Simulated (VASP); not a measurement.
# V2O3 in VASP: single point with PBE+U

Aim: the single point of V2O3 with PBE+U.

Everything below comes from runs of VASP 6.6.1. Logs are shortened: lines on timing, memory, paths and dates and some standing lists are left out, and cuts for length are marked.

## 1. The cell of the first run

The typed cell holds 10 atoms: a = 5.531 Å, b = 5.533 Å, c = 5.533 Å, α = 54.91°, β = 54.92°, γ = 54.92°.

## 2. Single point, PBE+U, collinear spin, antiferromagnetic start

Contents of INCAR:

```
ALGO = Normal ; EDIFF = 1E-6
ENCUT = 600 ; GGA = PE
GGA_COMPAT = F ; ISIF = 2
ISMEAR = 0 ; ISPIN = 2
LASPH = T ; LCHARG = T
LDAU = T ; LDAUJ = 0 0
LDAUL = 2 -1 ; LDAUPRINT = 1
LDAUTYPE = 2 ; LDAUU = 3.25 0
LELF = T ; LMAXMIX = 4
LORBIT = 11 ; LREAL = F
LVHAR = T ; LWAVE = F
MAGMOM = 1.67 -1.67 -1.67 1.67 0 0 0 0 0 0 ; NBANDS = 59
NELM = 200 ; PREC = Accurate
SIGMA = 0.05
```

Contents of KPOINTS:

```
k-points
0
Gamma
  4 4 4
```

Contents of POSCAR:

```
V2O3
1.0
    2.5499608459      1.4722206798      4.6822979261
   -2.5516334140      1.4723415039      4.6830730991
   -0.0007316473     -2.9459499483      4.6830730013
V O
4 6
Direct
    0.3512709074      0.3512267629      0.3512802117
    0.1487290832      0.1487197924      0.1487732442
    0.6487449019      0.6487832649      0.6486913150
    0.8512551123      0.8513086832      0.8512167200
    0.5526813191      0.9473099737      0.2499639876
    0.2500000034      0.5526479629      0.9473520321
    0.9473186907      0.2500360040      0.5526900252
    0.4473282148      0.0526588880      0.7500002154
    0.7499999966      0.4473088804      0.0526911311
    0.0526717707      0.7499997879      0.4473411174
```

Potentials or basis: VASP PAW PBE potentials, release 64 (V_sv, O).

Started as:

```sh
cat potpaw_PBE.64/V_sv/POTCAR potpaw_PBE.64/O/POTCAR > POTCAR
mpirun -np 1 vasp_std > vasp.out
```

OUTCAR:

```text
EDIFF = 1E-6
   ENCUT = 600
   GGA = PE
   ISIF = 2
   ISMEAR = 0
   ISPIN = 2
   LASPH = T
   LORBIT = 11
   LREAL = F
   NELM = 200
   PREC = Accurate

 ion  position               nearest neighbor table
   1  0.351  0.351  0.351-   9 2.01   8 2.01  10 2.01   7 2.10   6 2.10   5 2.10   2 2.85
   2  0.149  0.149  0.149-   9 2.01  10 2.01   8 2.01   5 2.10   6 2.10   7 2.10   1 2.85
   3  0.649  0.649  0.649-   6 2.01   5 2.01   7 2.01  10 2.10   8 2.10   9 2.10   4 2.85
   4  0.851  0.851  0.851-   6 2.01   7 2.01   5 2.01   8 2.10  10 2.10   9 2.10   3 2.85
   5  0.553  0.947  0.250-   3 2.01   4 2.01   2 2.10   1 2.10
   6  0.250  0.553  0.947-   4 2.01   3 2.01   1 2.10   2 2.10
   7  0.947  0.250  0.553-   4 2.01   3 2.01   1 2.10   2 2.10
   8  0.447  0.053  0.750-   1 2.01   2 2.01   4 2.10   3 2.10
   9  0.750  0.447  0.053-   2 2.01   1 2.01   3 2.10   4 2.10
  10  0.053  0.750  0.447-   2 2.01   1 2.01   3 2.10   4 2.10

  LATTYP: Found a base centered monoclinic cell.
 ALAT       =     8.8360997632
 B/A-ratio  =     0.5773818380
 C/A-ratio  =     0.6259721645
 COS(beta)  =    -0.5321892108

  Lattice vectors:

 A1 = (  -5.1015942599,   0.0001208241,   0.0007751730)
 A2 = (  -2.5506924932,  -4.4181706281,   0.0007750752)
 A3 = (   2.5499608459,   1.4722206798,   4.6822979261)

Analysis of symmetry for initial positions (statically):
=====================================================================
 Subroutine PRICEL returns:
 Original cell was already a primitive cell.

 Routine SETGRP: Setting up the symmetry group for a
 base centered monoclinic supercell.

 Subroutine GETGRP returns: Found  2 space group operations
 (whereof  1 operations were pure point group operations)
 out of a pool of  4 trial point group operations.

The static configuration has the point symmetry C_1 .
 The point group associated with its full space group is C_2 .

Analysis of symmetry for dynamics (positions and initial velocities):
=====================================================================
 Subroutine PRICEL returns:
 Original cell was already a primitive cell.

 Routine SETGRP: Setting up the symmetry group for a
 base centered monoclinic supercell.

 Subroutine GETGRP returns: Found  2 space group operations
 (whereof  1 operations were pure point group operations)
 out of a pool of  4 trial point group operations.

The dynamic configuration has the point symmetry C_1 .
 The point group associated with its full space group is C_2 .

Analysis of structural, dynamic, and magnetic symmetry:
=====================================================================
 Subroutine PRICEL returns:
 Original cell was already a primitive cell.

 Routine SETGRP: Setting up the symmetry group for a
 base centered monoclinic supercell.

 Subroutine GETGRP returns: Found  2 space group operations
 (whereof  1 operations were pure point group operations)
 out of a pool of  4 trial point group operations.

The overall configuration has the point symmetry C_1 .
 The point group associated with its full space group is C_2 .

 Subroutine INISYM returns: Found  2 space group operations
 (whereof  1 operations are pure point group operations),
 and found     1 'primitive' translations

----------------------------------------------------------------------------------------

                                     Primitive cell

  volume of cell :     105.5507

  direct lattice vectors                    reciprocal lattice vectors
     2.549960846  1.472220680  4.682297926     0.196030660  0.113178353  0.071226989
    -2.551633414  1.472341504  4.683073099    -0.196003664  0.113169062  0.071159896
    -0.000731647 -2.945949948  4.683073001     0.000005452 -0.226328686  0.071159904

  length of vectors
     5.531152494  5.532612063  5.532611894     0.237298637  0.237251773  0.237251778

  position of ions in fractional coordinates (direct lattice)
     0.351270907  0.351226763  0.351280212
     0.148729083  0.148719792  0.148773244
     0.648744902  0.648783265  0.648691315
     0.851255112  0.851308683  0.851216720
     0.552681319  0.947309974  0.249963988
     0.250000003  0.552647963  0.947352032
     0.947318691  0.250036004  0.552690025
     0.447328215  0.052658888  0.750000215
     0.749999997  0.447308880  0.052691131
     0.052671771  0.749999788  0.447341117

  ion indices of the primitive-cell ions
   primitive index   ion index
                 1           1
[... 82 lines left out ...]
   EDIFFG = 0.1E-04   stopping-criterion for IOM
   NSW    =      0    number of steps for IOM
   IBRION =     -1    ionic relax: 0-MD 1-quasi-New 2-CG
   NFREE  =      0    steps in history (QN), initial steepest desc. (CG)
   ISIF   =      2    stress and relaxation
   ISYM   =      2    0-nonsym 1-usesym 2-fastsym
   POTIM  = 0.5000    time-step for ionic-motion
   TEBEG  =    0.0;   TEEND  =   0.0 temperature during run
   PSTRESS=    0.0 pullay stress
   NELECT =      88.0000    total number of electrons
   NUPDOWN=      -1.0000    fix difference up-down
   EMIN   =  10.00;   EMAX   =-10.00  energy-range for DOS
   EFERMI =   0.00;   METHOD = LEGACY
   ISMEAR =     0;   SIGMA  =   0.05  broadening in eV -4-tet -1-fermi 0-gaus
   EFERMI_NEDOS =   21; number of points for ismear=-14 and -15
   IALGO  =     38    algorithm
   IMIX   =      4    mixing-type and parameters
     AMIX     =   0.40;   BMIX     =  1.00
     AMIX_MAG =   1.60;   BMIX_MAG =  1.00
  volume/ion in A,a.u.               =      10.56        71.23
  Fermi-wavevector in a.u.,A,eV,Ry     =   1.540808  2.911706 32.301461  2.374090
  Thomas-Fermi vector in A             =   2.646843
   LORBIT       =     11    0 simple, 1 ext, 2 COOP (PROOUT), +10 PAW based schemes
 LDA+U is selected, type is set to LDAUTYPE =  2
   angular momentum for each species LDAUL =     2   -1
   U (eV)           for each species LDAUU =   3.2  0.0
   J (eV)           for each species LDAUJ =   0.0  0.0
   GGA     = PE    functional components
   LHFCALC =     F    Hartree Fock is set to
   AEXX    =    0.0000 exact exchange contribution
   IVDW    =     0    specifies the selected vdW correction
   LEPSILON=     F    determine dielectric tensor
   LRPA    =     F    only Hartree local field effects (RPA)
 spin polarized calculation
 Gauss-broadening in eV      SIGMA  =   0.05
  energy-cutoff  :      600.00
  volume of cell :      105.55
 maximum number of plane-waves:      3558
 NGX is ok and might be reduce to    48

atom =   1  type =  1  l = 2

 onsite density matrix

spin component  1
[... 116 lines left out ...]
  o =  0.0442  v =  0.0000  0.0000  0.0000  0.0000  0.0000  0.5273  0.4563  0.0001 -0.3614  0.6190      0.0000  0.0000  0.0000  0.0000  0.0000  0.0000  0.0000  0.0000  0.0000  0.0000
  o =  0.0442  v =  0.0000  0.0000  0.0000  0.0000  0.0000 -0.6187 -0.3618  0.0003 -0.4563  0.5274      0.0000  0.0000  0.0000  0.0000  0.0000  0.0000  0.0000  0.0000  0.0000  0.0000
  o =  0.0726  v =  0.0000  0.0000  0.0000  0.0000  0.0000  0.0001  0.0002  1.0000  0.0003 -0.0002      0.0000  0.0000  0.0000  0.0000  0.0000  0.0000  0.0000  0.0000  0.0000  0.0000
  o =  0.0907  v =  0.0005  0.0001  1.0000  0.0009 -0.0012  0.0000  0.0000  0.0000  0.0000  0.0000      0.0000  0.0000  0.0000  0.0000  0.0000  0.0000  0.0000  0.0000  0.0000  0.0000
  o =  0.1870  v =  0.0000  0.0000  0.0000  0.0000  0.0000 -0.5783  0.8105 -0.0001  0.0630 -0.0680      0.0000  0.0000  0.0000  0.0000  0.0000  0.0000  0.0000  0.0000  0.0000  0.0000
  o =  0.1871  v =  0.0000  0.0000  0.0000  0.0000  0.0000  0.0682  0.0632  0.0001 -0.8107 -0.5781      0.0000  0.0000  0.0000  0.0000  0.0000  0.0000  0.0000  0.0000  0.0000  0.0000
  o =  0.2228  v =  0.6824 -0.7203 -0.0001 -0.1212  0.0282  0.0000  0.0000  0.0000  0.0000  0.0000      0.0000  0.0000  0.0000  0.0000  0.0000  0.0000  0.0000  0.0000  0.0000  0.0000
  o =  0.2230  v = -0.0283 -0.1213  0.0002  0.7202  0.6825  0.0000  0.0000  0.0000  0.0000  0.0000      0.0000  0.0000  0.0000  0.0000  0.0000  0.0000  0.0000  0.0000  0.0000  0.0000
  o =  0.9107  v = -0.5451 -0.4047  0.0014 -0.5502  0.4861  0.0000  0.0000  0.0000  0.0000  0.0000      0.0000  0.0000  0.0000  0.0000  0.0000  0.0000  0.0000  0.0000  0.0000  0.0000
  o =  0.9107  v =  0.4862  0.5501  0.0007 -0.4047  0.5451  0.0000  0.0000  0.0000  0.0000  0.0000      0.0000  0.0000  0.0000  0.0000  0.0000  0.0000  0.0000  0.0000  0.0000  0.0000

 number of electron      88.0000003 magnetization       0.0000000

 Free energy of the ion-electron system (eV)
  ---------------------------------------------------
  ext. energy  EPLUGINS =         0.00000000
  ---------------------------------------------------
  free energy    TOTEN  =       -79.98924707 eV

  energy without entropy =      -79.98924707  energy(sigma->0) =      -79.98924707

 E-fermi :   6.5837     XC(G=0): -11.6622

 val. band max:        6.2297015688   @ k =   0.0000   0.0000   0.0000
 cond. band min:       7.7259975996   @ k =   0.0000   0.0000   0.0000
 fundamental gap:      1.4962960308
 Fermi energy:         6.5837330918

 spin component 1

 k-point     1 :       0.0000    0.0000    0.0000
  band No.  band energies     occupation
      1     -58.6986      1.00000
      2     -58.6957      1.00000
      3     -56.8418      1.00000
      4     -56.8391      1.00000
      5     -32.7427      1.00000
      6     -32.7113      1.00000
[... 1405 lines left out ...]
     55      10.9709      0.00000
     56      10.9712      0.00000
 Fermi energy:         6.5837330918

 spin component 2

 k-point     1 :       0.0000    0.0000    0.0000
  band No.  band energies     occupation
      1     -58.6986      1.00000
      2     -58.6957      1.00000
      3     -56.8418      1.00000
      4     -56.8391      1.00000
      5     -32.7427      1.00000
      6     -32.7113      1.00000
[... 1405 lines left out ...]
     55      10.9709      0.00000
     56      10.9712      0.00000
 [bands above 56 left out]

------------------------ aborting loop because EDIFF is reached ----------------------------------------

  FORCE on cell =-STRESS in cart. coord.  units (eV):
  Direction    XX          YY          ZZ          XY          YZ          ZX
  --------------------------------------------------------------------------------------
  -------------------------------------------------------------------------------------
  Total        2.0624361      2.0601050      1.9228923      0.0020188      0.0066952      0.0115999
  in kB       31.3061586     31.2707745     29.1879947      0.0306434      0.1016274      0.1760771
  external PRESSURE =      30.5883092 kB  Pullay stress =       0.0000000 kB

 VOLUME and BASIS-vectors are now :
 -----------------------------------------------------------------------------
  energy-cutoff  :      600.00
  volume of cell :      105.55
      direct lattice vectors                 reciprocal lattice vectors
     2.549960846  1.472220680  4.682297926     0.196030660  0.113178353  0.071226989
    -2.551633414  1.472341504  4.683073099    -0.196003664  0.113169062  0.071159896
    -0.000731647 -2.945949948  4.683073001     0.000005452 -0.226328686  0.071159904

 POSITION                                       TOTAL-FORCE (eV/Angst)
 -----------------------------------------------------------------------------------
     -0.00073     -0.00058      4.93465        -0.000013     -0.000957     -0.031763
     -0.00033     -0.00035      2.08958         0.000835     -0.000467      0.031763
     -0.00166     -0.00069      9.11379        -0.000138     -0.001043      0.032155
     -0.00218     -0.00099     11.95888         0.000972     -0.000402     -0.032155
     -1.00805      1.47205      8.19474         0.029412     -0.000079      0.001380
     -0.77336     -1.60911      8.19518        -0.015512      0.026867      0.000000
      1.77722      0.13460      8.19485        -0.014637     -0.025511     -0.001380
      1.00575     -1.47337      5.85344        -0.030636     -0.000262     -0.000733
      0.77106      1.60753      5.85326         0.014172     -0.024547     -0.000000
     -1.77974     -0.13604      5.85386         0.015545      0.026401      0.000733
 -----------------------------------------------------------------------------------
    total drift:                                0.000400      0.000195     -0.000151

  FREE ENERGIE OF THE ION-ELECTRON SYSTEM (eV)
  ---------------------------------------------------
  free  energy   TOTEN  =       -79.9892470734 eV

  energy  without entropy=      -79.9892470734  energy(sigma->0) =      -79.98924707

 total charge

# of ion       s       p       d       tot
------------------------------------------
    1        2.224   6.225   2.867  11.316
    2        2.224   6.225   2.867  11.316
    3        2.224   6.225   2.867  11.315
    4        2.224   6.225   2.867  11.315
    5        1.552   3.516   0.000   5.068
    6        1.552   3.516   0.000   5.068
    7        1.552   3.516   0.000   5.068
    8        1.552   3.516   0.000   5.068
    9        1.552   3.516   0.000   5.068
   10        1.552   3.516   0.000   5.068
--------------------------------------------------
tot         18.206  45.997  11.467  75.670

 magnetization (x)

# of ion       s       p       d       tot
------------------------------------------
    1        0.014   0.016   1.817   1.847
    2       -0.014  -0.016  -1.817  -1.847
    3       -0.014  -0.016  -1.817  -1.847
    4        0.014   0.016   1.817   1.847
    5        0.000   0.000   0.000   0.000
    6        0.000   0.000   0.000   0.000
    7       -0.000  -0.000   0.000  -0.000
    8        0.000  -0.000   0.000  -0.000
    9        0.000   0.000   0.000   0.000
   10       -0.000   0.000   0.000   0.000
--------------------------------------------------
tot          0.000   0.000   0.000   0.000
```

Wall time 9.9 min (1 thread of Oxide Virtual Turin-like, shared host); peak memory 0.52 GiB.

What came out:

| Quantity | Value |
| --- | --- |
| Free energy | -79.9892 eV |
| Pressure | 3.1 GPa |
| Largest force | 0.032 eV/Å |
| Band gap on the k mesh | 1.50 eV |
| Net moment | 0.00 μB per cell |
| Site moments | V +1.85, -1.85 (each value once); O +0.00, -0.00 (each value once) μB |
| Valence electrons inside the program's atomic spheres | V 11.32, 11.31 (each value once); O 5.07 |

Forces on the atoms (eV/Å):
```
V    0.000 -0.001 -0.032
V    0.001  0.000  0.032
V    0.000 -0.001  0.032
V    0.001  0.000 -0.032
O    0.029  0.000  0.001
O   -0.016  0.027  0.000
O   -0.015 -0.026 -0.001
O   -0.031  0.000 -0.001
O    0.014 -0.025  0.000
O    0.016  0.026  0.001
```

Eigenvalues of the final occupation matrices:
```tsv
site	spin	trace	eigenvalues
site 1 d	1	2.36	0.09 0.22 0.22 0.91 0.91
site 1 d	2	0.54	0.04 0.04 0.07 0.19 0.19
site 2 d	1	0.54	0.04 0.04 0.07 0.19 0.19
site 2 d	2	2.36	0.09 0.22 0.22 0.91 0.91
site 3 d	1	0.54	0.04 0.04 0.07 0.19 0.19
site 3 d	2	2.36	0.09 0.22 0.22 0.91 0.91
site 4 d	1	2.36	0.09 0.22 0.22 0.91 0.91
site 4 d	2	0.54	0.04 0.04 0.07 0.19 0.19
```

Caveat: the cell stands under pressure. The state reached can hang on the start; a lower one may exist.
